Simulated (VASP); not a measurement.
# Si14Ni16Ge (a cell with a defect) in VASP: single point with PBE

Aim: the single point of Si14Ni16Ge (a cell with a defect) with PBE.

Program: VASP 6.6.1. These are calculated values, not measurements. Logs are shortened: lines on timing, memory, paths and dates and some standing lists are left out, and cuts for length are marked.

## 1. The cell of the first run

The cell holds a defect, 31 atoms: a = 8.324 Å, b = 8.324 Å, c = 8.324 Å, α = 103.76°, β = 131.83°, γ = 95.47°.

## 2. Single point, PBE

The input, INCAR:

```
  PREC = Accurate
  ENCUT = 520
  EDIFF = 1E-6
  ISMEAR = 1
  SIGMA = 0.1
  LREAL = Auto
  LASPH = T
  NELM = 120
  ALGO = Normal
  ISIF = 2
  LWAVE = F
  LCHARG = F
  GGA = PE
  NBANDS = 136
  GGA_COMPAT = F
```

The input, KPOINTS:

```
regular mesh
0
Gamma
  3 2 3
```

The input, POSCAR:

```
Si14Ni16Ge
1.0
   -5.1384092200      3.3970616600      5.5985036000
    5.1384092200     -3.3970616600      5.5985036000
    5.1384092200      3.3970616600     -5.5985036000
Si Ge Ni
14 1 16
Direct
    0.1715462142      0.2014276379      0.7865373979
    0.1627585443      0.7081026531      0.2860320656
    0.6611900622      0.1948423527      0.2753656452
    0.3378027916      0.3020629820      0.2216720620
    0.8308843170      0.2982919137      0.7142783998
    0.8370252204      0.7914989047      0.2184167886
    0.3286441662      0.1208322551      0.5306209614
    0.3291553091      0.6171764810      0.0378434933
    0.8287989137      0.1142780604      0.0284382839
    0.8356759513      0.6203499127      0.5392996516
    0.1670766580      0.3826118902      0.4679377747
    0.1709764398      0.8811527042      0.9593772165
    0.6692244403      0.3758105230      0.9684539641
    0.6713535906      0.8841569932      0.4617847532
    0.5769010061      0.7251853196      0.7637921286
    0.4685379067      0.0943509448      0.8710615568
    0.4712531474      0.6042995098      0.3842843690
    0.9668179645      0.0951108920      0.3738882164
    0.9707925126      0.6012783281      0.8829561637
    0.0337193112      0.4041217431      0.1251351735
    0.0272719060      0.8999677837      0.6151309326
    0.5305804718      0.4060448627      0.6265222920
    0.5330919255      0.8933132851      0.1182245747
    0.0249981011      0.4067669692      0.6253455478
    0.0279031995      0.9110598268      0.1242637198
    0.5325843983      0.4068856416      0.1361802108
    0.5254493019      0.9263198732      0.6109268114
    0.4671208820      0.0925991250      0.3656585081
    0.4696039466      0.5706210163      0.8854514623
    0.9751509098      0.0936620749      0.8741966948
    0.9660088185      0.5830412073      0.3655507422
```

Potentials or basis: VASP PAW PBE potentials, release 64 (Si, Ge_d, Ni).

On the command line:

```sh
cat potpaw_PBE.64/Si/POTCAR potpaw_PBE.64/Ge_d/POTCAR potpaw_PBE.64/Ni/POTCAR > POTCAR
mpirun -np 1 vasp_std > vasp.out
```

OUTCAR:

```text
PREC = Accurate
   ENCUT = 520
   EDIFF = 1E-6
   ISMEAR = 1
   LREAL = Auto
   LASPH = T
   NELM = 120
   ISIF = 2
   GGA = PE

 ion  position               nearest neighbor table
   1  0.172  0.201  0.787-  21 2.28  26 2.33  24 2.35  30 2.37  16 2.41  18 2.44   4 2.72   5 2.73
                             7 3.15
   2  0.163  0.708  0.286-  20 2.30  25 2.31  27 2.34  31 2.38  19 2.40  17 2.44   6 2.58  15 3.01
                             7 3.14
   3  0.661  0.195  0.275-  23 2.28  26 2.30  24 2.35  28 2.36  18 2.40  16 2.41   4 2.70   5 2.73
[... 43 lines left out ...]
  25  0.028  0.911  0.124-   2 2.31  12 2.33   9 2.38   7 2.41   6 2.42  19 2.63  18 2.64  15 2.67
                            30 2.69  28 2.72
  26  0.533  0.407  0.136-   3 2.30  13 2.30   1 2.33   4 2.34  10 2.41   8 2.45  29 2.55  17 2.68
                            31 2.70  16 2.71
  27  0.525  0.926  0.611-  14 2.24  15 2.24   7 2.30   2 2.34   9 2.42  28 2.54  16 2.63  17 2.68
                            30 2.71
  28  0.467  0.093  0.366-   4 2.29   7 2.30   5 2.33   3 2.36  12 2.42  14 2.44  27 2.54  22 2.70
                            23 2.71  25 2.72
  29  0.470  0.571  0.885-   8 2.23  15 2.26  13 2.32   6 2.37  11 2.42  26 2.55  22 2.64  23 2.67
                            24 2.68
  30  0.975  0.094  0.874-   9 2.28   5 2.33   4 2.34   1 2.37  12 2.43  14 2.44  20 2.67  21 2.68
                            25 2.69  27 2.71
  31  0.966  0.583  0.366-   6 2.30  10 2.30  13 2.36  11 2.37   2 2.38  20 2.61  21 2.69  26 2.70
                            24 2.70

  LATTYP: Found a body centered orthorhombic cell.
 ALAT       =     6.7941233200
 B/A-ratio  =     1.5126040485
 C/A-ratio  =     1.6480429737

  Lattice vectors:

 A1 = (   5.1384092200,   3.3970616600,   5.5985036000)
 A2 = (  -5.1384092200,  -3.3970616600,   5.5985036000)
 A3 = (   5.1384092200,  -3.3970616600,  -5.5985036000)

Analysis of symmetry for initial positions (statically):
=====================================================================
 Subroutine PRICEL returns:
 Original cell was already a primitive cell.

 Routine SETGRP: Setting up the symmetry group for a
 body centered orthorhombic supercell.

 Subroutine GETGRP returns: Found  1 space group operations
 (whereof  1 operations were pure point group operations)
 out of a pool of  8 trial point group operations.

The static configuration has the point symmetry C_1 .

Analysis of symmetry for dynamics (positions and initial velocities):
=====================================================================
 Subroutine PRICEL returns:
 Original cell was already a primitive cell.

 Routine SETGRP: Setting up the symmetry group for a
 body centered orthorhombic supercell.

 Subroutine GETGRP returns: Found  1 space group operations
 (whereof  1 operations were pure point group operations)
 out of a pool of  8 trial point group operations.

The dynamic configuration has the point symmetry C_1 .

 Subroutine INISYM returns: Found  1 space group operations
 (whereof  1 operations are pure point group operations),
 and found     1 'primitive' translations

----------------------------------------------------------------------------------------

                                     Primitive cell

  volume of cell :     390.8986

  direct lattice vectors                    reciprocal lattice vectors
    -5.138409220  3.397061660  5.598503600     0.000000000  0.147186024  0.089309579
     5.138409220 -3.397061660  5.598503600     0.097306380  0.000000000  0.089309579
     5.138409220  3.397061660 -5.598503600     0.097306380  0.147186024  0.000000000

  length of vectors
     8.323852461  8.323852461  8.323852461     0.172162501  0.132078509  0.176443354

  position of ions in fractional coordinates (direct lattice)
     0.171546214  0.201427638  0.786537398
     0.162758544  0.708102653  0.286032066
     0.661190062  0.194842353  0.275365645
     0.337802792  0.302062982  0.221672062
     0.830884317  0.298291914  0.714278400
     0.837025220  0.791498905  0.218416789
[... 23 lines left out ...]
     0.975150910  0.093662075  0.874196695
     0.966008819  0.583041207  0.365550742

[... 64 lines left out ...]
|     Your reciprocal lattice and k-lattice belong to different lattice       |
|     classes:                                                                |
|                                                                             |
|        The reciprocal lattice is face-centered orthorhombic,                |
|        whereas your k-lattice is triclinic.                                 |
|                                                                             |
|     Results are often still useful ...                                      |
|                                                                             |
 -----------------------------------------------------------------------------

 WARNING: IBZKPT: internal override: KBLOWUP is changed to .FALSE.
      ... skipping the blow-up phase ...

 Subroutine IBZKPT returns following result:
 ===========================================

 Found     10 irreducible k-points:

 Following reciprocal coordinates:
            Coordinates               Weight
  0.000000  0.000000  0.000000      1.000000
  0.333333  0.000000  0.000000      2.000000
  0.000000  0.500000  0.000000      1.000000
  0.333333  0.500000 -0.000000      2.000000
  0.000000 -0.000000  0.333333      2.000000
  0.333333  0.000000  0.333333      2.000000
 -0.333333 -0.000000  0.333333      2.000000
  0.000000  0.500000  0.333333      2.000000
  0.333333  0.500000  0.333333      2.000000
 -0.333333  0.500000  0.333333      2.000000
   k-points           NKPTS =     10   k-points in BZ     NKDIM =     10   number of bands    NBANDS=    136
   number of dos      NEDOS =    301   number of ions     NIONS =     31
   total plane-waves  NPLWV = 262144
   dimension x,y,z NGX =    64 NGY =   64 NGZ =   64
   dimension x,y,z NGXF=   128 NGYF=  128 NGZF=  128
   ions per type =              14   1  16
   NGX,Y,Z   is equivalent  to a cutoff of  12.78, 12.78, 12.78 a.u.
   NGXF,Y,Z  is equivalent  to a cutoff of  25.56, 25.56, 25.56 a.u.
 SYSTEM =  unknown system
   PREC   = accura    normal or accurate (medium, high low for compatibility)
   ISTART =      0    job   : 0-new  1-cont  2-samecut
   ICHARG =      2    charge: 1-file 2-atom 10-const
   ISPIN  =      1    spin polarized calculation?
   LNONCOLLINEAR =      F non collinear calculations
   LSORBIT =      F    spin-orbit coupling
   LASPH  =      T    aspherical Exc in radial PAW
   ENCUT  =  520.0 eV  38.22 Ry    6.18 a.u.  15.48 15.48 15.48*2*pi/ulx,y,z
   NELM   =    120;   NELMIN=  2; NELMDL= -5     # of ELM steps
   EDIFF  = 0.1E-05   stopping-criterion for ELM
   LREAL  =      T    real-space projection
   EDIFFG = 0.1E-04   stopping-criterion for IOM
   NSW    =      0    number of steps for IOM
   IBRION =     -1    ionic relax: 0-MD 1-quasi-New 2-CG
   NFREE  =      0    steps in history (QN), initial steepest desc. (CG)
   ISIF   =      2    stress and relaxation
   ISYM   =      2    0-nonsym 1-usesym 2-fastsym
   POTIM  = 0.5000    time-step for ionic-motion
   TEBEG  =    0.0;   TEEND  =   0.0 temperature during run
   PSTRESS=    0.0 pullay stress
   NELECT =     230.0000    total number of electrons
   NUPDOWN=      -1.0000    fix difference up-down
   EMIN   =  10.00;   EMAX   =-10.00  energy-range for DOS
   EFERMI =   0.00;   METHOD = LEGACY
   ISMEAR =     1;   SIGMA  =   0.10  broadening in eV -4-tet -1-fermi 0-gaus
   EFERMI_NEDOS =   21; number of points for ismear=-14 and -15
   IALGO  =     38    algorithm
   IMIX   =      4    mixing-type and parameters
     AMIX     =   0.40;   BMIX     =  1.00
     AMIX_MAG =   1.60;   BMIX_MAG =  1.00
  volume/ion in A,a.u.               =      12.61        85.09
  Fermi-wavevector in a.u.,A,eV,Ry     =   1.371817  2.592358 25.604546  1.881881
  Thomas-Fermi vector in A             =   2.497480
   LORBIT       =      0    0 simple, 1 ext, 2 COOP (PROOUT), +10 PAW based schemes
   GGA     = PE    functional components
   LHFCALC =     F    Hartree Fock is set to
   AEXX    =    0.0000 exact exchange contribution
   IVDW    =     0    specifies the selected vdW correction
   LEPSILON=     F    determine dielectric tensor
   LRPA    =     F    only Hartree local field effects (RPA)
 non-spin polarized calculation
 Methfessel and Paxton  Order N= 1 SIGMA  =   0.10
  energy-cutoff  :      520.00
  volume of cell :      390.90
 maximum number of plane-waves:     10544
 NGX is ok and might be reduce to    64
   NGX = 31   NGY = 31   NGZ = 31

 number of electron     229.9999991 magnetization

 Free energy of the ion-electron system (eV)
  ---------------------------------------------------
  ext. energy  EPLUGINS =         0.00000000
  ---------------------------------------------------
  free energy    TOTEN  =      -181.52030196 eV

  energy without entropy =     -181.52876559  energy(sigma->0) =     -181.52312317

 E-fermi :   9.5131     XC(G=0): -12.0453

 val. band max:        9.4605657539   @ k =   0.3333   0.0000   0.3333
 cond. band min:       9.5141222239   @ k =   0.3333   0.5000  -0.0000
 fundamental gap:      0.0535564700
 Fermi energy:         9.5131333326

 k-point     1 :       0.0000    0.0000    0.0000
  band No.  band energies     occupation
      1     -15.1280      2.00000
      2     -15.1188      2.00000
      3     -15.0829      2.00000
      4     -15.0632      2.00000
      5     -15.0541      2.00000
      6      -2.9828      2.00000
[... 1289 lines left out ...]
    126      12.0293      0.00000
    127      12.1410      0.00000
 [bands above 127 left out]

------------------------ aborting loop because EDIFF is reached ----------------------------------------

  FORCE on cell =-STRESS in cart. coord.  units (eV):
  Direction    XX          YY          ZZ          XY          YZ          ZX
  --------------------------------------------------------------------------------------
  -------------------------------------------------------------------------------------
  Total       -2.3142522     -8.7290520      3.8907296     -0.0921461     -3.1073545      0.4491414
  in kB       -9.4854338    -35.7777965     15.9469473     -0.3776794    -12.7361252      1.8408973
  external PRESSURE =      -9.7720944 kB  Pullay stress =       0.0000000 kB

 VOLUME and BASIS-vectors are now :
 -----------------------------------------------------------------------------
  energy-cutoff  :      520.00
  volume of cell :      390.90
      direct lattice vectors                 reciprocal lattice vectors
    -5.138409220  3.397061660  5.598503600     0.000000000  0.147186024  0.089309579
     5.138409220 -3.397061660  5.598503600     0.097306380  0.000000000  0.089309579
     5.138409220  3.397061660 -5.598503600     0.097306380  0.147186024  0.000000000

 POSITION                                       TOTAL-FORCE (eV/Angst)
 -----------------------------------------------------------------------------------
      4.19509      2.57041     -2.31534         0.028359     -0.028174      0.003843
      4.27195     -0.88090      3.27417         0.038744      0.034200     -0.019600
     -0.98134      2.51965      3.25087         0.024331     -0.011103     -0.007554
      0.95540      0.87444      2.34126        -0.009901     -0.026826     -0.028031
      0.93358      4.23570      2.32281         0.009728      0.000207     -0.004441
      0.88838      0.89663      7.89449         0.064844     -0.025064     -0.037074
[... 23 lines left out ...]
     -0.03747      5.96417      1.08956         0.009389     -0.022511     -0.013258
     -0.08950      2.54276      6.62582        -0.009766     -0.059912     -0.033675
 -----------------------------------------------------------------------------------
    total drift:                                0.005173     -0.004246      0.000905

  FREE ENERGIE OF THE ION-ELECTRON SYSTEM (eV)
  ---------------------------------------------------
  free  energy   TOTEN  =      -181.5203019626 eV

  energy  without entropy=     -181.5287655906  energy(sigma->0) =     -181.52312317
```

Wall time 47 min (1 thread of Intel Xeon 8259CL, shared host); peak memory 0.75 GiB.

Results:

| Property | Result |
| --- | --- |
| Free energy | -181.5203 eV |
| Pressure | -1.0 GPa |
| Largest force | 0.886 eV/Å |
| Band gap on the k mesh | zero (bands 115 and 116 overlap by 0.32 eV) |

Forces in eV/Å, atoms in the order of the input:
```
Si   0.028 -0.028  0.004
Si   0.039  0.034 -0.020
Si   0.024 -0.011 -0.008
Si  -0.010 -0.027 -0.028
Si   0.010  0.000 -0.004
Si   0.065 -0.025 -0.037
Si   0.008 -0.015 -0.040
Si   0.003 -0.041  0.011
Si   0.038 -0.016 -0.006
Si  -0.001 -0.015  0.022
Si   0.026 -0.019  0.011
Si   0.017  0.001  0.016
Si   0.022 -0.031 -0.009
Si   0.032 -0.014 -0.009
Ge  -0.522  0.641  0.320
Ni   0.039 -0.024 -0.015
Ni  -0.019 -0.015 -0.003
Ni   0.029 -0.013 -0.001
Ni   0.064 -0.047 -0.017
Ni   0.010 -0.018  0.000
Ni   0.010 -0.012  0.008
Ni  -0.024 -0.009 -0.007
Ni   0.018  0.002 -0.002
Ni   0.032 -0.028  0.002
Ni  -0.014 -0.055 -0.025
Ni   0.038 -0.026 -0.010
Ni   0.021 -0.027 -0.074
Ni   0.014 -0.006 -0.042
Ni   0.003 -0.071  0.010
Ni   0.009 -0.023 -0.013
Ni  -0.010 -0.060 -0.034
```

Stress tensor (GPa, compression positive):
```
-0.95 -0.04  0.18
-0.04 -3.58 -1.27
 0.18 -1.27  1.59
```

Levels at points of the mesh, in eV from the Fermi level:
```
           k point  band 111  band 112  band 113  band 114  band 115  band 116  band 117  band 118  band 119  band 120
(0.00, 0.00, 0.00)     -0.68     -0.47     -0.36     -0.28     -0.22      0.54      0.61      0.79      0.86      0.93
(0.00, 0.50, 0.00)     -1.00     -0.87     -0.51     -0.16      0.20      0.52      0.59      0.76      0.88      0.98
```

Caveat: the k points lie up to 0.41 Å⁻¹ apart. Spin polarisation is off, so any magnetic state and its effect on volume and gap are missing.

The gap in the log of VASP goes by the Fermi energy; the results here count the filled bands.